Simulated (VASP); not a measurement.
# Ti (P6_3/mmc) in VASP: single point with PBEsol+D3(BJ)

Aim: the single point of Ti with PBEsol+D3(BJ).

Everything below comes from runs of VASP 6.6.1. Logs are shortened: lines on timing, memory, paths and dates and some standing lists are left out, and cuts for length are marked.

### 1 The cell of the first run

Symmetry: P6_3/mmc, No. 194, hexagonal system. Conventional cell: a = 2.850 Å, b = 2.850 Å, c = 4.519 Å, α = 90.00°, β = 90.00°, γ = 120.00°. Ti (site symmetry -6m2) has 12 Ti at 2.80 to 2.85 Å within 3.7 Å.

### 2 Single point, PBEsol+D3(BJ)

Contents of INCAR:

```
SYSTEM = Ti
PREC = Accurate
ENCUT = 500
EDIFF = 1E-6
ISMEAR = 0
SIGMA = 0.1
LREAL = .False.
LASPH = .True.
NELM = 120
ALGO = Normal
ISIF = 2
LWAVE = .False.
LCHARG = .False.
GGA = PS
IVDW = 12
NBANDS = 19
GGA_COMPAT = .False.
```

Contents of KPOINTS:

```
Automatic mesh
0
Gamma
  18 18 10
  0 0 0
```

Contents of POSCAR:

```
Ti
1.0
    2.8498752057      0.0000000000      0.0000000000
   -1.4249376028      2.4680643257      0.0000000000
    0.0000000000      0.0000000000      4.5188588767
Ti
2
Direct
    0.3333333333      0.6666666667      0.2500000000
    0.6666666667      0.3333333333      0.7500000000
```

Potentials or basis: VASP PAW PBE potentials, release 64 (Ti_sv).

On the command line:

```console
$ cat potpaw_PBE.64/Ti_sv/POTCAR > POTCAR
$ mpirun -np 1 vasp_std > vasp.out
```

OUTCAR:

```text
SYSTEM = Ti
   PREC = Accurate
   ENCUT = 500
   EDIFF = 1E-6
   ISMEAR = 0
   LREAL = .False.
   LASPH = .True.
   NELM = 120
   ISIF = 2
   GGA = PS
   IVDW = 12
 IVDW          = 12

 ion  position               nearest neighbor table
   1  0.333  0.667  0.250-   2 2.80   2 2.80   2 2.80   2 2.80   2 2.80   2 2.80
   2  0.667  0.333  0.750-   1 2.80   1 2.80   1 2.80   1 2.80   1 2.80   1 2.80

  LATTYP: Found a hexagonal cell.
 ALAT       =     2.8498752057
 C/A-ratio  =     1.5856339490

  Lattice vectors:

 A1 = (   2.8498752057,   0.0000000000,   0.0000000000)
 A2 = (  -1.4249376028,   2.4680643257,   0.0000000000)
 A3 = (   0.0000000000,   0.0000000000,   4.5188588767)

Analysis of symmetry for initial positions (statically):
=====================================================================
 Subroutine PRICEL returns:
 Original cell was already a primitive cell.

 Routine SETGRP: Setting up the symmetry group for a
 hexagonal supercell.

 Subroutine GETGRP returns: Found 24 space group operations
 (whereof 12 operations were pure point group operations)
 out of a pool of 24 trial point group operations.

The static configuration has the point symmetry D_3d.
 The point group associated with its full space group is D_6h.

Analysis of symmetry for dynamics (positions and initial velocities):
=====================================================================
 Subroutine PRICEL returns:
 Original cell was already a primitive cell.

 Routine SETGRP: Setting up the symmetry group for a
 hexagonal supercell.

 Subroutine GETGRP returns: Found 24 space group operations
 (whereof 12 operations were pure point group operations)
 out of a pool of 24 trial point group operations.

The dynamic configuration has the point symmetry D_3d.
 The point group associated with its full space group is D_6h.

 Subroutine INISYM returns: Found 24 space group operations
 (whereof 12 operations are pure point group operations),
 and found     1 'primitive' translations

----------------------------------------------------------------------------------------

                                     Primitive cell

  volume of cell :      31.7842

  direct lattice vectors                    reciprocal lattice vectors
     2.849875206  0.000000000  0.000000000     0.350892558  0.202587913  0.000000000
    -1.424937603  2.468064326  0.000000000     0.000000000  0.405175825  0.000000000
     0.000000000  0.000000000  4.518858877     0.000000000  0.000000000  0.221294806

  length of vectors
     2.849875206  2.849875206  4.518858877     0.405175825  0.405175825  0.221294806

  position of ions in fractional coordinates (direct lattice)
     0.333333333  0.666666667  0.250000000
     0.666666667  0.333333333  0.750000000

  ion indices of the primitive-cell ions
   primitive index   ion index
                 1           1
                 2           2

----------------------------------------------------------------------------------------

 KPOINTS: Automatic mesh

Automatic generation of k-mesh.
 Grid dimensions read from file:
 generate k-points for:   18   18   10

 Generating k-lattice:

  Cartesian coordinates                     Fractional coordinates (reciprocal lattice)
     0.019494031  0.011254884  0.000000000     0.055555556  0.000000000  0.000000000
     0.000000000  0.022509768  0.000000000     0.000000000  0.055555556  0.000000000
     0.000000000  0.000000000  0.022129481     0.000000000  0.000000000  0.100000000

  Length of vectors
     0.022509768  0.022509768  0.022129481

  Shift w.r.t. Gamma in fractional coordinates (k-lattice)
     0.000000000  0.000000000  0.000000000

 Subroutine IBZKPT returns following result:
 ===========================================

 Found    222 irreducible k-points:

 Following reciprocal coordinates:
            Coordinates               Weight
  0.000000  0.000000  0.000000      1.000000
  0.055556 -0.000000  0.000000      6.000000
  0.111111 -0.000000  0.000000      6.000000
  0.166667 -0.000000  0.000000      6.000000
  0.222222 -0.000000  0.000000      6.000000
  0.277778 -0.000000  0.000000      6.000000
[... 16 lines left out ...]
  0.333333  0.111111  0.000000     12.000000
  0.388889  0.111111  0.000000     12.000000
 [... further k-points ...]
   k-points           NKPTS =    222   k-points in BZ     NKDIM =    222   number of bands    NBANDS=     19
   number of dos      NEDOS =    301   number of ions     NIONS =      2
   total plane-waves  NPLWV =  20736
   dimension x,y,z NGX =    24 NGY =   24 NGZ =   36
   dimension x,y,z NGXF=    48 NGYF=   48 NGZF=   72
   ions per type =               2
   NGX,Y,Z   is equivalent  to a cutoff of  14.00, 14.00, 13.24 a.u.
   NGXF,Y,Z  is equivalent  to a cutoff of  28.00, 28.00, 26.49 a.u.
 SYSTEM =  Ti
   PREC   = accura    normal or accurate (medium, high low for compatibility)
   ISTART =      0    job   : 0-new  1-cont  2-samecut
   ICHARG =      2    charge: 1-file 2-atom 10-const
   ISPIN  =      1    spin polarized calculation?
   LNONCOLLINEAR =      F non collinear calculations
   LSORBIT =      F    spin-orbit coupling
   LASPH  =      T    aspherical Exc in radial PAW
   ENCUT  =  500.0 eV  36.75 Ry    6.06 a.u.   5.20  5.20  8.24*2*pi/ulx,y,z
   NELM   =    120;   NELMIN=  2; NELMDL= -5     # of ELM steps
   EDIFF  = 0.1E-05   stopping-criterion for ELM
   LREAL  =      F    real-space projection
   EDIFFG = 0.1E-04   stopping-criterion for IOM
   NSW    =      0    number of steps for IOM
   IBRION =     -1    ionic relax: 0-MD 1-quasi-New 2-CG
   NFREE  =      0    steps in history (QN), initial steepest desc. (CG)
   ISIF   =      2    stress and relaxation
   ISYM   =      2    0-nonsym 1-usesym 2-fastsym
   POTIM  = 0.5000    time-step for ionic-motion
   TEBEG  =    0.0;   TEEND  =   0.0 temperature during run
   PSTRESS=    0.0 pullay stress
   NELECT =      24.0000    total number of electrons
   NUPDOWN=      -1.0000    fix difference up-down
   EMIN   =  10.00;   EMAX   =-10.00  energy-range for DOS
   EFERMI =   0.00;   METHOD = LEGACY
   ISMEAR =     0;   SIGMA  =   0.10  broadening in eV -4-tet -1-fermi 0-gaus
   EFERMI_NEDOS =   21; number of points for ismear=-14 and -15
   IALGO  =     38    algorithm
   IMIX   =      4    mixing-type and parameters
     AMIX     =   0.40;   BMIX     =  1.00
     AMIX_MAG =   1.60;   BMIX_MAG =  1.00
  volume/ion in A,a.u.               =      15.89       107.25
  Fermi-wavevector in a.u.,A,eV,Ry     =   1.490762  2.817131 30.237184  2.222370
  Thomas-Fermi vector in A             =   2.603503
   LORBIT       =      0    0 simple, 1 ext, 2 COOP (PROOUT), +10 PAW based schemes
   GGA     = PS    functional components
   LHFCALC =     F    Hartree Fock is set to
   AEXX    =    0.0000 exact exchange contribution
   IVDW    =    12    specifies the selected vdW correction
   LEPSILON=     F    determine dielectric tensor
   LRPA    =     F    only Hartree local field effects (RPA)
 non-spin polarized calculation
 Gauss-broadening in eV      SIGMA  =   0.10
  energy-cutoff  :      500.00
  volume of cell :       31.78
 maximum number of plane-waves:       821
 NGX is ok and might be reduce to    24

 number of electron      24.0000005 magnetization

 Free energy of the ion-electron system (eV)
  ---------------------------------------------------
  ext. energy  EPLUGINS =         0.00000000
  ---------------------------------------------------
  free energy    TOTEN  =       -16.65326434 eV

  energy without entropy =      -16.64417552  energy(sigma->0) =      -16.64871993

 E-fermi :   9.1838     XC(G=0): -12.0671

 val. band max:        9.1826657921   @ k =   0.0556  -0.0000   0.5000
 cond. band min:       9.1927300875   @ k =   0.3889   0.1667   0.3000
 fundamental gap:      0.0100642954
 Fermi energy:         9.1837729975

 k-point     1 :       0.0000    0.0000    0.0000
  band No.  band energies     occupation
      1     -47.3107      2.00000
      2     -47.1124      2.00000
      3     -24.1146      2.00000
      4     -23.2614      2.00000
      5     -23.2614      2.00000
      6     -23.1628      2.00000
[... 11 lines left out ...]
     18      10.9598      0.00000
     19      12.6906      0.00000

 k-point     2 :       0.0556   -0.0000    0.0000
  band No.  band energies     occupation
      1     -47.3063      2.00000
      2     -47.1105      2.00000
      3     -24.1054      2.00000
      4     -23.2806      2.00000
      5     -23.2678      2.00000
      6     -23.1665      2.00000
[... 11 lines left out ...]
     18      10.9031      0.00000
     19      12.7222      0.00000

 k-point     3 :       0.1111   -0.0000    0.0000
  band No.  band energies     occupation
      1     -47.2933      2.00000
      2     -47.1055      2.00000
      3     -24.0784      2.00000
      4     -23.3360      2.00000
      5     -23.2859      2.00000
      6     -23.2063      2.00000
[... 11 lines left out ...]
     18      10.8067      0.00000
     19      12.8011      0.00000

 k-point     4 :       0.1667   -0.0000    0.0000
  band No.  band energies     occupation
      1     -47.2731      2.00000
      2     -47.0980      2.00000
      3     -24.0353      2.00000
      4     -23.4213      2.00000
      5     -23.3128      2.00000
      6     -23.2918      2.00000
[... 407 lines left out ...]
     18      12.8289      0.00000
     19      13.0364      0.00000

 k-point    23 :       0.3333    0.1111    0.0000
  band No.  band energies     occupation
      1     -47.1575      2.00000
      2     -47.0731      2.00000
      3     -23.8144      2.00000
      4     -23.7559      2.00000
      5     -23.6717      2.00000
      6     -23.4612      2.00000
[... 11 lines left out ...]
     18      13.0601      0.00000
     19      13.3834      0.00000

 k-point    24 :       0.3889    0.1111    0.0000
  band No.  band energies     occupation
      1     -47.1391      2.00000
      2     -47.0742      2.00000
      3     -23.8668      2.00000
      4     -23.7063      2.00000
      5     -23.7020      2.00000
      6     -23.4861      2.00000
[... 11 lines left out ...]
     18      13.0732      0.00000
     19      13.9378      0.00000

 [... further k-points ...]

------------------------ aborting loop because EDIFF is reached ----------------------------------------

 Edisp (eV)   -1.31231

 E8    (eV) :    -0.9182

  FORCE on cell =-STRESS in cart. coord.  units (eV):
  Direction    XX          YY          ZZ          XY          YZ          ZX
  --------------------------------------------------------------------------------------
  -------------------------------------------------------------------------------------
  Total      -0.07452    -0.07452    -0.07718    -0.00000    -0.00000     0.00000
  in kB      -3.75655    -3.75655    -3.89056    -0.00000    -0.00000     0.00000
  external pressure =       -3.80 kB  Pullay stress =        0.00 kB

 VOLUME and BASIS-vectors are now :
 -----------------------------------------------------------------------------
  energy-cutoff  :      500.00
  volume of cell :       31.78
      direct lattice vectors                 reciprocal lattice vectors
     2.849875206  0.000000000  0.000000000     0.350892558  0.202587913  0.000000000
    -1.424937603  2.468064326  0.000000000     0.000000000  0.405175825  0.000000000
     0.000000000  0.000000000  4.518858877     0.000000000  0.000000000  0.221294806

 POSITION                                       TOTAL-FORCE (eV/Angst)
 -----------------------------------------------------------------------------------
     -0.00000      1.64538      1.12971         0.000000     -0.000000      0.000000
      1.42494      0.82269      3.38914        -0.000000      0.000000      0.000000
 -----------------------------------------------------------------------------------
    total drift:                               -0.000000      0.000000     -0.000000

  FREE ENERGIE OF THE ION-ELECTRON SYSTEM (eV)
  ---------------------------------------------------
  free  energy   TOTEN  =       -17.9655729441 eV

  energy  without entropy=      -17.9564841241  energy(sigma->0) =      -17.96102853
```

Run time: 84 s. Hardware: 1 thread of Intel Xeon 8481C, shared host; peak memory 0.24 GiB.

What came out:

- Free energy: -17.9656 eV
- Pressure: -0.4 GPa
- Band gap on the k mesh: zero (bands 12 and 13 overlap by 1.14 eV)
- Dispersion energy per atom: -0.656 eV

Levels at points of the mesh, in eV from the Fermi level:
| k point | band 9 | band 10 | band 11 | band 12 | band 13 | band 14 | band 15 | band 16 |
| --- | --- | --- | --- | --- | --- | --- | --- | --- |
| (0.00, 0.00, 0.00) | -6.42 | -2.93 | 0.81 | 0.81 | 0.94 | 1.04 | 1.38 | 1.38 |
| (0.50, 0.00, 0.00) | -2.47 | -2.45 | -2.10 | -0.51 | 0.48 | 0.70 | 1.30 | 3.74 |
| (0.00, 0.00, 0.50) | -4.44 | -4.44 | 0.08 | 0.08 | 0.71 | 0.71 | 0.71 | 0.71 |
| (0.50, 0.00, 0.50) | -2.81 | -2.81 | -0.94 | -0.94 | 1.59 | 1.59 | 1.89 | 1.89 |

Caveat: the PAW data sets were made with another functional, which shifts forces and pressure a little.
